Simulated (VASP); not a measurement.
Set up this calculation in VASP 6.6.1, as the native input.

- Task: single point
- Functional: LDA
- Potentials or basis: VASP PAW LDA potentials, release 64 (P, Al)
- Cutoff: 500 eV
- k mesh: 8 × 8 × 8
- Occupations: fermi-dirac, width 0.05 eV
- Spin: no spin polarisation
- Dipole correction: no
- Further INCAR settings: ALGO = Normal; EDIFF = 1e-06; NBANDS = 11

The structure of AlP lies in POSCAR:

```
AlP
1.0
    0.0000000000      2.7166156877      2.7166156877
    2.7166156877      0.0000000000      2.7166156877
    2.7166156877      2.7166156877      0.0000000000
P Al
1 1
Direct
    0.7500000000      0.7500000000      0.7500000000
    0.0000000000      0.0000000000      0.0000000000
```

These files were run (other wordings do the same):

INCAR

```
SYSTEM = AlP
  ALGO = Normal
  EDIFF = 1E-6
  ENCUT = 500
  GGA_COMPAT = .False.
  ISIF = 2
  ISMEAR = -1
  LASPH = .True.
  LCHARG = .False.
  LREAL = .False.
  LWAVE = .False.
  NBANDS = 11
  NELM = 120
  PREC = Accurate
  SIGMA = 0.05
```

KPOINTS

```
k-points
0
Gamma
  8 8 8
  0 0 0
```

Potentials or basis: VASP PAW LDA potentials, release 64 (P, Al).

Run with:

```bash
$ cat potpaw_LDA.64/P/POTCAR potpaw_LDA.64/Al/POTCAR > POTCAR
$ mpirun -np 1 vasp_std > vasp.out
```

It gave:

The pressure is 0.1 GPa. The band gap on the k mesh is 1.41 eV, indirect (least direct gap 3.24 eV).

Run time: 5.1 s on 1 thread of AMD EPYC 9R45 96-Core Processor (Zen 5), on a shared host, peak memory 0.11 GiB.
